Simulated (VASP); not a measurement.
A run of VASP 6.6.1 is set up as follows.

Contents of INCAR:

```
SYSTEM = CdS
  ALGO = Normal
  EDIFF = 1E-6
  ENCUT = 500
  GGA = PE
  GGA_COMPAT = .False.
  ISIF = 2
  ISMEAR = 0
  LASPH = .True.
  LCHARG = .False.
  LREAL = .False.
  LWAVE = .False.
  NBANDS = 26
  NELM = 120
  PREC = Accurate
  SIGMA = 0.05
```

The input KPOINTS:

```
k-points
0
Gamma
  6 6 4
  0 0 0
```

File POSCAR:

```
CdS
1.0
    4.1085000000      0.0000000000      0.0000000000
   -2.0542500000      3.5580699000      0.0000000000
    0.0000000000      0.0000000000      6.8737883889
Cd S
2 2
Direct
    0.3333333333      0.6666666667      0.0000000000
    0.6666666667      0.3333333333      0.5000000000
    0.3333333333      0.6666666667      0.3750000000
    0.6666666667      0.3333333333      0.8750000000
```

Potentials or basis: VASP PAW PBE potentials, release 64 (Cd, S).

Run with:

```sh
$ cat potpaw_PBE.64/Cd/POTCAR potpaw_PBE.64/S/POTCAR > POTCAR
$ mpirun -np 1 vasp_std > vasp.out
```

Problem. What does it give for the pressure?

Solution. 2.4 GPa.

Problem. Estimate the largest force.

Solution. 0.157 eV/Å.

Problem. What does it give for the band gap on the k mesh?

Solution. 1.15 eV.

Forces on the atoms (eV/Å):
```
Cd   0.000  0.000  0.157
Cd   0.000  0.000  0.157
S    0.000  0.000 -0.157
S    0.000  0.000 -0.157
```

Expect the measured gap to be larger: semilocal functionals such as PBE lack the derivative discontinuity.

The PBE single point behind this (4 atoms in its input) took 45 s (wall time) on one MPI rank of Intel Xeon 8481C. The host was shared with other jobs, which can slow a run.
